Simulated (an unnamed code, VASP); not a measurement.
**MnSb in VASP and in the unnamed code**

Contents of POSCAR:

```
MnSb
1.0
    0.0000000000      2.7950160000      2.7950160000
    2.7950160000      0.0000000000      2.7950160000
    2.7950160000      2.7950160000      0.0000000000
Sb Mn
1 1
Direct
    0.5000000000      0.5000000000      0.5000000000
    0.0000000000      0.0000000000      0.0000000000
```

INCAR.step1

```
SYSTEM = MnSb
PREC     = Accurate       ! precision mode
ENCUT    = 600            ! plane-wave cutoff, eV
ISMEAR   = -1             ! smearing method
SIGMA    = 0.05           ! smearing width, eV
LREAL    = .FALSE.        ! projectors in reciprocal space
LASPH    = .TRUE.         ! aspherical terms in the spheres
NELM     = 150            ! most SCF steps
ISPIN    = 2              ! spin polarisation
MAGMOM   = 0 4            ! initial moments
LMAXMIX  = 4              ! l up to which the mixer works
LDAU     = .TRUE.         ! DFT+U
LDAUTYPE = 2            
LDAUL    = -1 2           ! shell
LDAUU    = 0 5            ! U, eV
LDAUJ    = 0 0          
GGA      = PE             ! functional
ALGO     = Normal         ! electronic algorithm
EDIFF    = 1E-4           ! SCF threshold, eV
LWAVE    = .TRUE.         ! write WAVECAR
LCHARG   = .FALSE.        ! write CHGCAR
```

Contents of INCAR.step2:

```
SYSTEM = MnSb
PREC     = Accurate       ! precision mode
ENCUT    = 600            ! plane-wave cutoff, eV
EDIFF    = 1E-7           ! SCF threshold, eV
ISMEAR   = -1             ! smearing method
SIGMA    = 0.05           ! smearing width, eV
LREAL    = .FALSE.        ! projectors in reciprocal space
LASPH    = .TRUE.         ! aspherical terms in the spheres
NELM     = 150            ! most SCF steps
ALGO     = Normal         ! electronic algorithm
ISIF     = 3              ! what is computed and relaxed
LWAVE    = .FALSE.        ! write WAVECAR
LCHARG   = .FALSE.        ! write CHGCAR
ISPIN    = 2              ! spin polarisation
MAGMOM   = 0 4            ! initial moments
LORBIT   = 11             ! projections on sites
LMAXMIX  = 4              ! l up to which the mixer works
LDAU     = .TRUE.         ! DFT+U
LDAUTYPE = 2            
LDAUL    = -1 2           ! shell
LDAUU    = 0 5            ! U, eV
LDAUJ    = 0 0          
LDAUPRINT= 1            
METAGGA  = R2SCAN         ! meta-GGA
LMIXTAU  = .TRUE.       
IBRION   = 2              ! ionic algorithm
NSW      = 60             ! ionic steps
EDIFFG   = -0.01          ! ionic threshold
ISTART   = 1
```

KPOINTS

```
Automatic mesh
0
G
  8 8 8
  0 0 0
```

input.yaml

```yaml
crystal:
  lattice:
    - [0.0, 2.795016, 2.795016]
    - [2.795016, 0.0, 2.795016]
    - [2.795016, 2.795016, 0.0]
  atoms:
    - { symbol: Sb, position: [0.5, 0.5, 0.5] }
    - { symbol: Mn, position: [0.0, 0.0, 0.0], spin: 4.0 }
hamiltonian:
  xc: r2scan
  pseudopotentials: { kind: paw }
  hubbard: { sites: [{ species: Mn, l: d, u_eff: 5.0 }] }
magnetization:
  spin_polarized: true
kpoints:
  mp_grid: { grid: [8, 8, 8] }
scf:
  occupations: { method: fermi_dirac, width: 0.05 }
output:
  forces: true
  stress: true
  eigenvalues: true
relax:
  f_tol: 0.01
  max_steps: 40
  cell: { stress_tol: 0.05 }
```

Alike in both runs: task relaxation of cell and atoms; functional r2SCAN; k mesh 8 × 8 × 8; occupations fermi-dirac, width 0.05 eV; collinear spin; Hubbard terms Mn d U = 5.0 eV.

```csv
,VASP,unnamed code
version,VASP 6.6.1,unnamed code
potentials or method,"VASP PAW PBE potentials, release 64 (Sb, Mn_pv)",unnamed-code PAW
plane-wave cutoff (eV),600,500
valence electrons in the cell,18,30
```

The unnamed code gave:

```
gap on the k mesh at the Fermi level, each at its own relaxed structure (eV)  : none
net moment per atom (μB)                                                      : 2.08
size of the moment on the site where the two differ most (μB)                 : 4.62
relaxed volume (Å³/atom)                                                      : 24.96
relaxed length of the cell vector where the two differ most in proportion (Å) : 4.133
```

Q: Estimate VASP's values.

A: gap on the k mesh at the Fermi level, each at its own relaxed structure (eV): none; net moment per atom (μB): 2.08; size of the moment on the site where the two differ most (μB): 4.57; relaxed volume (Å³/atom): 24.86; relaxed length of the cell vector where the two differ most in proportion (Å): 4.128.

VASP's potentials were made for PBE, not for r2SCAN. Site moments also hang on the region over which each program counts them. The programs project onto different local orbitals, so the same U acts differently, and such runs can settle in different states. A gap of «none» marks a metal or a gap that the smearing closes. VASP's potentials hold 18 valence electrons a cell and the unnamed code's 30, so a difference there can come from the potentials and not from the codes.

Neither program's run includes spin-orbit coupling. Noted on the unnamed code's run: the magnetic or orbital state may not be the lowest; the plane-wave basis is chosen anew once the cell has moved, so the energies of steps on either side of that aren't comparable.

Time and hardware:

|  | VASP | unnamed code |
| --- | --- | --- |
| wall time | not given | 31 s |
| run on | 1 core | 2 threads |
| processor | Intel Xeon 6975P-C (Granite Rapids) | Arm Neoverse V2 |
| launch command | `mpirun -np 1 vasp_std > vasp.out` | `dft run input.yaml --threads 2 --pin off --max-ram 5632MiB --backend cpu --events-out ev --progress --plain --runs-dir out` |

Each run was timed once on a host shared with other jobs, which can slow it. The unnamed code's time covers its whole relaxation, of 6 steps. The unnamed code was a development build.
